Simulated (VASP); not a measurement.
# HC2 (P4/mmm) in VASP: a series of runs, part 2 of 2

VASP 6.6.1. Earlier steps stand in the parts before.

## Step 4: Single point, PBE+D3(BJ), collinear spin

This run uses another cell than the first one, of 9.92 Å³/atom.

INCAR reads:

```
  PREC = Accurate
  ENCUT = 600
  EDIFF = 1E-6
  ISMEAR = 0
  SIGMA = 0.1
  LREAL = False
  LASPH = True
  NELM = 200
  ALGO = Normal
  ISIF = 2
  LWAVE = False
  LCHARG = True
  ISPIN = 2
  MAGMOM = 0 1 1
  LORBIT = 11
  GGA = PE
  IVDW = 12
  LELF = True
  LVHAR = True
  NBANDS = 16
  GGA_COMPAT = False
```

KPOINTS reads:

```
regular mesh
0
Gamma
  6 6 4
```

POSCAR reads:

```
HC2
1.0
    2.7245212540      0.0000000000      0.0000000000
    0.0000000000      2.7245212540      0.0000000000
    0.0000000000      0.0000000000      4.0103798031
H C
1 2
Direct
    0.5000000000      0.5000000000      0.0000000000
    0.5000000000      0.5000000000      0.3416132415
    0.5000000000      0.5000000000      0.6583867585
```

Potentials or basis: VASP PAW PBE potentials, release 64 (H, C).

Launch:

```sh
cat potpaw_PBE.64/H/POTCAR potpaw_PBE.64/C/POTCAR > POTCAR
mpirun -np 1 vasp_std > vasp.out
```

OUTCAR:

```text
PREC = Accurate
   ENCUT = 600
   EDIFF = 1E-6
   ISMEAR = 0
   LREAL = False
   LASPH = True
   NELM = 200
   ISIF = 2
   ISPIN = 2
   LORBIT = 11
   GGA = PE
   IVDW = 12
 IVDW          = 12

 ion  position               nearest neighbor table
   1  0.500  0.500  0.000-   2 1.37   3 1.37
   2  0.500  0.500  0.342-   3 1.27   1 1.37
   3  0.500  0.500  0.658-   2 1.27   1 1.37

  LATTYP: Found a simple tetragonal cell.
 ALAT       =     2.7245212540
 C/A-ratio  =     1.4719576135

  Lattice vectors:

 A1 = (   2.7245212540,   0.0000000000,   0.0000000000)
 A2 = (   0.0000000000,   2.7245212540,   0.0000000000)
 A3 = (   0.0000000000,   0.0000000000,   4.0103798031)

Analysis of symmetry for initial positions (statically):
=====================================================================
 Subroutine PRICEL returns:
 Original cell was already a primitive cell.

 Routine SETGRP: Setting up the symmetry group for a
 simple tetragonal supercell.

 Subroutine GETGRP returns: Found 16 space group operations
 (whereof 16 operations were pure point group operations)
 out of a pool of 16 trial point group operations.

The static configuration has the point symmetry D_4h.

Analysis of symmetry for dynamics (positions and initial velocities):
=====================================================================
 Subroutine PRICEL returns:
 Original cell was already a primitive cell.

 Routine SETGRP: Setting up the symmetry group for a
 simple tetragonal supercell.

 Subroutine GETGRP returns: Found 16 space group operations
 (whereof 16 operations were pure point group operations)
 out of a pool of 16 trial point group operations.

The dynamic configuration has the point symmetry D_4h.

Analysis of structural, dynamic, and magnetic symmetry:
=====================================================================
 Subroutine PRICEL returns:
[... 159 lines left out ...]

  energy without entropy =      -16.30940791  energy(sigma->0) =      -16.31038148

 E-fermi :   0.3969     XC(G=0):  -8.9975

 val. band max:        0.2369567469   @ k =   0.5000   0.1667   0.2500
 cond. band min:       0.4581028324   @ k =   0.1667   0.1667   0.5000
 fundamental gap:      0.2211460855
 Fermi energy:         0.3969416367

 spin component 1

 k-point     1 :       0.0000    0.0000    0.0000
  band No.  band energies     occupation
      1     -14.3539      1.00000
      2      -7.1553      1.00000
      3      -4.4506      1.00000
      4       0.6576      0.00011
      5       0.6576      0.00011
      6       8.2462      0.00000
[... 435 lines left out ...]
      5       1.4176      0.00000
      6       1.5201      0.00000
[... 8 lines left out ...]
     15      24.9161      0.00000
     16      24.9281      0.00000

 [... further k-points ...]

 spin component 2

 k-point     1 :       0.0000    0.0000    0.0000
  band No.  band energies     occupation
      1     -14.3540      1.00000
      2      -7.1554      1.00000
      3      -4.4508      1.00000
      4       0.6574      0.00011
      5       0.6574      0.00011
      6       8.2460      0.00000
[... 435 lines left out ...]
      5       1.4174      0.00000
      6       1.5200      0.00000
[... 8 lines left out ...]
     15      24.9160      0.00000
     16      24.9281      0.00000

 [... further k-points ...]

------------------------ aborting loop because EDIFF is reached ----------------------------------------

 Edisp (eV)   -0.33333

 E8    (eV) :    -0.0902

  FORCE on cell =-STRESS in cart. coord.  units (eV):
  Direction    XX          YY          ZZ          XY          YZ          ZX
  --------------------------------------------------------------------------------------
  -------------------------------------------------------------------------------------
  Total      -0.09973    -0.09973    -0.00454     0.00000     0.00000     0.00000
  in kB      -5.36760    -5.36760    -0.24457     0.00000     0.00000     0.00000
  external pressure =       -3.66 kB  Pullay stress =        0.00 kB

 VOLUME and BASIS-vectors are now :
 -----------------------------------------------------------------------------
  energy-cutoff  :      600.00
  volume of cell :       29.77
      direct lattice vectors                 reciprocal lattice vectors
     2.724521254  0.000000000  0.000000000     0.367036961  0.000000000  0.000000000
     0.000000000  2.724521254  0.000000000     0.000000000  0.367036961  0.000000000
     0.000000000  0.000000000  4.010379803     0.000000000  0.000000000  0.249352941

 POSITION                                       TOTAL-FORCE (eV/Angst)
 -----------------------------------------------------------------------------------
      1.36226      1.36226      0.00000         0.000000     -0.000000      0.000000
      1.36226      1.36226      1.37000         0.000000     -0.000000     -0.106479
      1.36226      1.36226      2.64038         0.000000      0.000000      0.106479
 -----------------------------------------------------------------------------------
    total drift:                                0.000000     -0.000000      0.000000

  FREE ENERGIE OF THE ION-ELECTRON SYSTEM (eV)
  ---------------------------------------------------
  free  energy   TOTEN  =       -16.6446848458 eV

  energy  without entropy=      -16.6427377215  energy(sigma->0) =      -16.64371128

 total charge

# of ion       s       p       d       tot
------------------------------------------
    1        0.465   0.055   0.000   0.520
    2        0.960   1.492   0.000   2.453
    3        0.960   1.492   0.000   2.453
--------------------------------------------------
tot          2.386   3.040   0.000   5.426

 magnetization (x)

# of ion       s       p       d       tot
------------------------------------------
    1        0.000  -0.000   0.000   0.000
    2       -0.000  -0.000   0.000  -0.000
    3       -0.000  -0.000   0.000  -0.000
--------------------------------------------------
tot          0.000  -0.000   0.000  -0.000
```

stdout:

```text
POSCAR found type information on POSCAR H C
 POSCAR found :  2 types and       3 ions
 scaLAPACK will be used
 LDA part: xc-table for (Slater+PW92), standard interpolation
 POSCAR, INCAR and KPOINTS ok, starting setup
 FFT: planning ... GRIDC
 FFT: planning ... GRID_SOFT
 FFT: planning ... GRID
 WAVECAR not read
 entering main loop
```

Run time: 24 s. Hardware: 1 thread of Intel Xeon (Emerald Rapids), shared host; peak memory 0.18 GiB.

What came out:

* Free energy: -16.6447 eV
* Pressure: -0.4 GPa
* Largest force: 0.106 eV/Å
* Net moment: 0.00 μB per cell
* Valence electrons inside the program's atomic spheres: H 0.52; C 2.45
* Dispersion energy per atom: -0.111 eV

Forces on the atoms (eV/Å):
```
H    0.000  0.000  0.000
C    0.000  0.000 -0.106
C    0.000  0.000  0.106
```

Stress tensor (GPa, compression positive):
```
-0.54  0.00  0.00
 0.00 -0.54  0.00
 0.00  0.00 -0.02
```

Caveat: the k points lie up to 0.39 Å⁻¹ apart.

## Step 5: Overview

```csv
task,spin,cell,k mesh,gap on the mesh (eV),pressure (GPa),largest force (eV/Å)
single point,off,"a = 2.662, b = 2.662, c = 4.048 Å, 3 atoms, atomic positions A",16 × 16 × 12,none,0.0,0.10
relaxation of cell and atoms,off,"relaxed from a = 3.025, b = 3.025, c = 3.940 Å, 3 atoms, atomic positions B",6 × 6 × 4,none,0.3,0.03
single point,collinear,"a = 2.725, b = 2.725, c = 4.010 Å, 3 atoms, atomic positions C",6 × 6 × 4,none,-0.4,0.11
```

Alike in all rows: level PBE+D3(BJ); potentials or basis VASP PAW PBE potentials, release 64 (H, C); cutoff (eV) 600; smearing gaussian 0.1 eV.

Caveats: some runs use coarse meshes; an odd number of electrons without spin polarisation forces a metal (at least some runs); a magnetic or distorted state may lie lower (at least some runs); the volume moved by over 15 % at a fixed basis, so the end points are rough (at least some runs).

Absolute energies hang on the potentials; compare differences alone.

The gap in the log of VASP goes by the Fermi energy; the results here count the filled bands.